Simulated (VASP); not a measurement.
# RbBr (I4/mmm) in VASP: further runs, part 2 of 2

VASP 6.6.1. Earlier steps stand in the parts before.

### Step 5. Single point, r2SCAN (uniaxial x strain +5.4%)

Contents of POSCAR:

```
RbBr
1.0
    0.0000000000      3.4608261073      3.4608261073
    3.6487489649      0.0000000000      3.4608261073
    3.6487489649      3.4608261073      0.0000000000
Rb Br
1 1
Direct
    0.0000000000      0.0000000000      0.0000000000
    0.5000000000      0.5000000000      0.5000000000
```

Contents of INCAR.step1:

```
  PREC = Accurate
  ENCUT = 520
  ISMEAR = 0
  SIGMA = 0.01
  LREAL = F
  LASPH = T
  NELM = 60
  NBANDS = 15
  GGA = PE
  ALGO = Normal
  EDIFF = 1E-4
  LWAVE = T
  LCHARG = F
```

Contents of INCAR.step2:

```
  PREC = Accurate
  ENCUT = 520
  EDIFF = 1E-7
  ISMEAR = 0
  SIGMA = 0.01
  LREAL = F
  LASPH = T
  NELM = 60
  ALGO = Normal
  ISIF = 2
  LWAVE = F
  LCHARG = T
  METAGGA = R2SCAN
  LMIXTAU = T
  LELF = T
  LVHAR = T
  NBANDS = 15
  ISTART = 1
```

Contents of KPOINTS:

```
regular mesh
0
Gamma
  6 6 6
```

On the command line:

```sh
> cat potpaw_PBE.64/Rb_sv/POTCAR potpaw_PBE.64/Br/POTCAR > POTCAR
> cp INCAR.step1 INCAR
> mpirun -np 1 vasp_std > vasp.out
> cp INCAR.step2 INCAR
> mpirun -np 1 vasp_std > vasp.out
```

Wall time 96 s (1 thread of Intel Xeon Platinum 8559C (Emerald Rapids), shared host); peak memory 0.25 GiB.

The run converged. Its results:

| Property | Result |
| --- | --- |
| Free energy | -31.1364 eV |
| Pressure | -0.5 GPa |
| Band gap on the k mesh | 4.74 eV |

Stress tensor (GPa, compression positive):
```
-1.24  0.00  0.00
 0.00 -0.15  0.00
 0.00  0.00 -0.15
```

Levels at points of the mesh, in eV from the valence-band top:
```
           k point  band 6  band 7  band 8  band 9  band 10  band 11
(0.00, 0.00, 0.00)   -0.04    0.00    0.00    4.74     7.65     7.95
(0.50, 0.00, 0.00)   -0.86   -0.30   -0.30    7.06     7.96     9.94
(0.50, 0.50, 0.00)   -0.44   -0.19   -0.18    6.11     7.64     9.34
(0.00, 0.50, 0.50)   -0.51   -0.13   -0.13    6.17     7.59     9.12
```

Caveat: the cell differs from its parent crystal (uniaxial x strain +5.4%); the PAW data sets were made with another functional, which shifts forces and pressure a little.

### Step 6. Single point, HSE06 (epitaxial xy strain +2.3%)

Contents of POSCAR:

```
RbBr
1.0
    0.0000000000      3.5393868599      3.4428708604
    3.5393868599      0.0000000000      3.4428708604
    3.5393868599      3.5393868599      0.0000000000
Rb Br
1 1
Direct
    0.0000000000      0.0000000000      0.0000000000
    0.5000000000      0.5000000000      0.5000000000
```

Contents of INCAR.step1:

```
SYSTEM = RbBr
PREC     = Accurate       ! precision mode
ENCUT    = 520            ! plane-wave cutoff, eV
EDIFF    = 1E-5           ! SCF threshold, eV
ISMEAR   = 0              ! smearing method
SIGMA    = 0.01           ! smearing width, eV
LREAL    = .False.        ! projectors in reciprocal space
LASPH    = .True.         ! aspherical terms in the spheres
NELM     = 100            ! most SCF steps
ALGO     = Normal         ! electronic algorithm
ISIF     = 2              ! what is computed and relaxed
LWAVE    = .True.         ! write WAVECAR
GGA      = PE             ! functional
NBANDS   = 15             ! bands
```

Contents of INCAR.step2:

```
SYSTEM = RbBr
PREC     = Accurate       ! precision mode
ENCUT    = 520            ! plane-wave cutoff, eV
EDIFF    = 1E-7           ! SCF threshold, eV
ISMEAR   = 0              ! smearing method
SIGMA    = 0.01           ! smearing width, eV
LREAL    = .False.        ! projectors in reciprocal space
LASPH    = .True.         ! aspherical terms in the spheres
NELM     = 100            ! most SCF steps
ALGO     = Normal         ! electronic algorithm
ISIF     = 2              ! what is computed and relaxed
LWAVE    = .False.        ! write WAVECAR
LCHARG   = .True.         ! write CHGCAR
GGA      = PE             ! functional
LHFCALC  = .True.         ! exact exchange
HFSCREEN = 0.2079         ! screening, 1/A
PRECFOCK = Normal       
LELF     = .True.         ! ELF
LVHAR    = .True.       
ISTART   = 1            
NBANDS   = 15             ! bands
```

Contents of KPOINTS:

```
regular mesh
0
Gamma
  4 4 4
  0 0 0
```

Potentials or basis: VASP PAW PBE potentials, release 64 (Rb_sv, Br).

On the command line:

```sh
> cat potpaw_PBE.64/Rb_sv/POTCAR potpaw_PBE.64/Br/POTCAR > POTCAR
> cp INCAR.step1 INCAR
> mpirun -np 1 vasp_std > vasp.out
> cp INCAR.step2 INCAR
> mpirun -np 1 vasp_std > vasp.out
```

OUTCAR:

```text
SYSTEM = RbBr
   PREC = Accurate
   ENCUT = 520
   EDIFF = 1E-7
   ISMEAR = 0
   LREAL = .False.
   LASPH = .True.
   NELM = 100
   ISIF = 2
   GGA = PE
   LHFCALC = .True.
   HFSCREEN = 0.2079
   PRECFOCK = Normal
   ISTART = 1

 ion  position               nearest neighbor table
   1  0.000  0.000  0.000-   2 3.44   2 3.44   2 3.54   2 3.54   2 3.54   2 3.54
   2  0.500  0.500  0.500-   1 3.44   1 3.44   1 3.54   1 3.54   1 3.54   1 3.54

  LATTYP: Found a body centered tetragonal cell.
[... 422 lines left out ...]

  FORCE on cell =-STRESS in cart. coord.  units (eV):
  Direction    XX          YY          ZZ          XY          YZ          ZX
  --------------------------------------------------------------------------------------
  -------------------------------------------------------------------------------------
  Total       -0.2055418     -0.2055418      0.1519440      0.0000000     -0.0000000      0.0000000
  in kB       -3.8177191     -3.8177191      2.8221968      0.0000000     -0.0000000      0.0000000
  external PRESSURE =      -1.6044138 kB  Pullay stress =       0.0000000 kB

 VOLUME and BASIS-vectors are now :
 -----------------------------------------------------------------------------
  energy-cutoff  :      520.00
  volume of cell :       86.26
      direct lattice vectors                 reciprocal lattice vectors
     0.000000000  3.539386860  3.442870860    -0.141267406  0.141267406  0.145227637
     3.539386860  0.000000000  3.442870860     0.141267406 -0.141267406  0.145227637
     3.539386860  3.539386860  0.000000000     0.141267406  0.141267406 -0.145227637

 POSITION                                       TOTAL-FORCE (eV/Angst)
 -----------------------------------------------------------------------------------
      0.00000      0.00000      0.00000         0.000000      0.000000      0.000000
      3.53939      3.53939      3.44287        -0.000000      0.000000      0.000000
 -----------------------------------------------------------------------------------
    total drift:                               -0.000000     -0.000000     -0.000000

  FREE ENERGIE OF THE ION-ELECTRON SYSTEM (eV)
  ---------------------------------------------------
  free  energy   TOTEN  =        -7.0704365543 eV

  energy  without entropy=       -7.0704365543  energy(sigma->0) =       -7.07043655
```

OUTCAR.step1:

```text
SYSTEM = RbBr
   PREC = Accurate
   ENCUT = 520
   EDIFF = 1E-5
   ISMEAR = 0
   LREAL = .False.
   LASPH = .True.
[... 443 lines left out ...]
      0.00000      0.00000      0.00000         0.000000     -0.000000      0.000000
      3.53939      3.53939      3.44287        -0.000000      0.000000     -0.000000
 -----------------------------------------------------------------------------------
    total drift:                                0.000000     -0.000000      0.000000

  FREE ENERGIE OF THE ION-ELECTRON SYSTEM (eV)
  ---------------------------------------------------
  free  energy   TOTEN  =        -6.1120441023 eV

  energy  without entropy=       -6.1120441023  energy(sigma->0) =       -6.11204410
```

OSZICAR.step1:

```text
N       E                     dE             d eps       ncg     rms          rms(c)
DAV:   1     0.834044663455E+02    0.83404E+02   -0.65368E+03   390   0.900E+02
DAV:   2    -0.267935363547E-01   -0.83431E+02   -0.76844E+02   541   0.157E+02
DAV:   3    -0.618518373340E+01   -0.61584E+01   -0.61313E+01   516   0.451E+01
DAV:   4    -0.634983182523E+01   -0.16465E+00   -0.16462E+00   578   0.672E+00
DAV:   5    -0.635078586758E+01   -0.95404E-03   -0.95404E-03   537   0.539E-01    0.263E+00
DAV:   6    -0.611794549022E+01    0.23284E+00   -0.28588E-01   488   0.236E+00    0.171E+00
DAV:   7    -0.609845718375E+01    0.19488E-01   -0.13165E-01   509   0.171E+00    0.902E-01
DAV:   8    -0.611114248478E+01   -0.12685E-01   -0.15281E-02   420   0.713E-01    0.116E-01
DAV:   9    -0.611157386494E+01   -0.43138E-03   -0.76533E-04   537   0.138E-01    0.729E-02
DAV:  10    -0.611204315251E+01   -0.46929E-03   -0.60982E-04   404   0.135E-01    0.287E-02
DAV:  11    -0.611204410229E+01   -0.94978E-06   -0.39232E-05   518   0.308E-02
   1 F= -.61120441E+01 E0= -.61120441E+01  d E =-.135948E-15
```

Run time: 12 min. Hardware: 1 thread of Intel Xeon Platinum 8559C (Emerald Rapids), shared host; peak memory 0.34 GiB.

Results:

```
Free energy            : -7.0704 eV
Pressure               : -0.2 GPa
Band gap on the k mesh : 5.32 eV
```

Caveat: the cell differs from its parent crystal (epitaxial xy strain +2.3%); the PAW data sets were made with another functional, which shifts forces and pressure a little.

### Step 7. Overview

```csv
level,cell,k mesh,smearing,grid for exact exchange (PRECFOCK),share of exact exchange,screening parameter,gap on the mesh (eV),pressure (GPa)
PBE,"a = 4.938, b = 4.938, c = 5.005 Å, angles 59.5, 59.5, 60.9°, 2 atoms",6 × 6 × 6,fermi-dirac 0.02 eV,-,-,-,4.18,0.1
PBE,"a = 4.894, b = 5.029, c = 5.029 Å, angles 58.2, 60.9, 60.9°, 2 atoms",6 × 6 × 6,fermi-dirac 0.02 eV,-,-,-,4.15,0.0
r2SCAN,"a = 4.938, b = 4.938, c = 5.005 Å, angles 59.5, 59.5, 60.9°, 2 atoms",6 × 6 × 6,gaussian 0.01 eV,-,-,-,4.78,-0.4
r2SCAN,"a = 4.894, b = 5.029, c = 5.029 Å, angles 58.2, 60.9, 60.9°, 2 atoms",6 × 6 × 6,gaussian 0.01 eV,-,-,-,4.74,-0.5
HSE06,"a = 4.938, b = 4.938, c = 5.005 Å, angles 59.5, 59.5, 60.9°, 2 atoms",4 × 4 × 4,gaussian 0.01 eV,Normal,0.25,0.2079 1/Å,5.32,-0.2
```

Alike in all rows: task single point; potentials or basis VASP PAW PBE potentials, release 64 (Rb_sv, Br); no spin polarisation; cutoff (eV) 520.

Caveats: the PAW data sets were made with another functional, which shifts forces and pressure a little (at least some runs).

Total energies depend on the potentials used, so only differences within one code and one set of settings carry meaning.
